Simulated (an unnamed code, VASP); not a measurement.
# Two plane-wave programs on SiC

The input INCAR:

```
SYSTEM = SiC
ALGO = Normal
EDIFF = 1E-6
ENCUT = 520
GGA = PE
ISIF = 2
ISMEAR = 0
LASPH = .TRUE.
LCHARG = .TRUE.
LELF = .TRUE.
LREAL = Auto
LVHAR = .TRUE.
LWAVE = .FALSE.
NBANDS = 46
NELM = 60
PREC = Accurate
SIGMA = 0.05
```

File KPOINTS:

```
k-points
0
G
  9 5 3
  0 0 0
```

File POSCAR:

```
SiC
1.0
    1.5458832036     -2.6775482513      0.0000000000
    0.0000000000      0.0000000000     -5.0740211774
    9.7083119239      5.6050965025      0.0000000000
Si C
8 8
Direct
    0.5000000000      0.9954364687      0.7961647791
    0.0000000000      0.9954364687      0.0796164779
    0.5000000000      0.9954364687      0.3184659116
    0.0000000000      0.9954364687      0.5573153453
    0.0000000000      0.4954364687      0.8757812570
    0.5000000000      0.4954364687      0.1592329559
    0.0000000000      0.4954364687      0.3980823896
    0.5000000000      0.4954364687      0.6369318233
    0.5000000000      0.6195635313      0.7961647791
    0.0000000000      0.6195635313      0.0796164779
    0.5000000000      0.6195635313      0.3184659116
    0.0000000000      0.6195635313      0.5573153453
    0.0000000000      0.1195635313      0.8757812570
    0.5000000000      0.1195635313      0.1592329559
    0.0000000000      0.1195635313      0.3980823896
    0.5000000000      0.1195635313      0.6369318233
```

Input for the unnamed code:

```yaml
crystal:
  lattice:
    - [1.5458832036, -2.6775482513, 0.0]
    - [0.0, 0.0, -5.0740211774]
    - [9.7083119239, 5.6050965025, 0.0]
  atoms:
    - { symbol: Si, position: [0.5, 0.9954364687, 0.7961647791] }
    - { symbol: Si, position: [0.0, 0.9954364687, 0.0796164779] }
    - { symbol: Si, position: [0.5, 0.9954364687, 0.3184659116] }
    - { symbol: Si, position: [0.0, 0.9954364687, 0.5573153453] }
    - { symbol: Si, position: [0.0, 0.4954364687, 0.875781257] }
    - { symbol: Si, position: [0.5, 0.4954364687, 0.1592329559] }
    - { symbol: Si, position: [0.0, 0.4954364687, 0.3980823896] }
    - { symbol: Si, position: [0.5, 0.4954364687, 0.6369318233] }
    - { symbol: C, position: [0.5, 0.6195635313, 0.7961647791] }
    - { symbol: C, position: [0.0, 0.6195635313, 0.0796164779] }
    - { symbol: C, position: [0.5, 0.6195635313, 0.3184659116] }
    - { symbol: C, position: [0.0, 0.6195635313, 0.5573153453] }
    - { symbol: C, position: [0.0, 0.1195635313, 0.875781257] }
    - { symbol: C, position: [0.5, 0.1195635313, 0.1592329559] }
    - { symbol: C, position: [0.0, 0.1195635313, 0.3980823896] }
    - { symbol: C, position: [0.5, 0.1195635313, 0.6369318233] }
basis:
  ecutwfc: 420
kpoints:
  mp_grid: { grid: [9, 5, 3] }
hamiltonian:
  xc: pbe
scf:
  occupations: { method: gaussian, width: 0.05 }
output:
  forces: true
  stress: true
  eigenvalues: true
```

Alike in both runs: task single point; functional PBE; k mesh 9 × 5 × 3; occupations gaussian, width 0.05 eV; no spin polarisation.

```csv
,VASP,unnamed code
version,VASP 6.6.1,unnamed code
potentials or method,"VASP PAW PBE potentials, release 64 (Si, C)","scalar-relativistic, plane waves, PAW"
plane-wave cutoff (eV),520,420
valence electrons in the cell,64,64
```

```csv
,VASP,unnamed code,unnamed code less VASP
gap on the k mesh at the Fermi level (eV),1.70,1.71,+0.005
least direct gap on the mesh (eV),2.40,2.41,+0.003
pressure (GPa),-4.6,-4.6,+0.06
"traceless stress, the component that is largest in VASP (GPa)",-5.33,-5.32,+0.016
rms of the force components (eV/Å),0.560,0.559,-0.0005
```

Atom by atom the forces differ by 0.004 eV/Å (rms over components). The functional is the same, so the differences come from potentials, cutoffs and numerics.

Run times:

|  | unnamed code | VASP |
| --- | --- | --- |
| wall time | 6.9 s | not given |
| run on | 2 threads | 1 core |
| processor | Intel Xeon 6975P-C (Granite Rapids) | Intel Xeon 6975P-C (Granite Rapids) |
| launch command | `dft run input.yaml --threads 2 --pin off --max-ram 5120MiB --backend cpu --events-out ev --progress --plain --runs-dir out` | `mpirun -np 1 vasp_std > vasp.out` |

Each run was timed once on a shared host, so it is rough. A run may also have computed things that aren't shown. The unnamed code was a development build. These times show the scale of the cost.
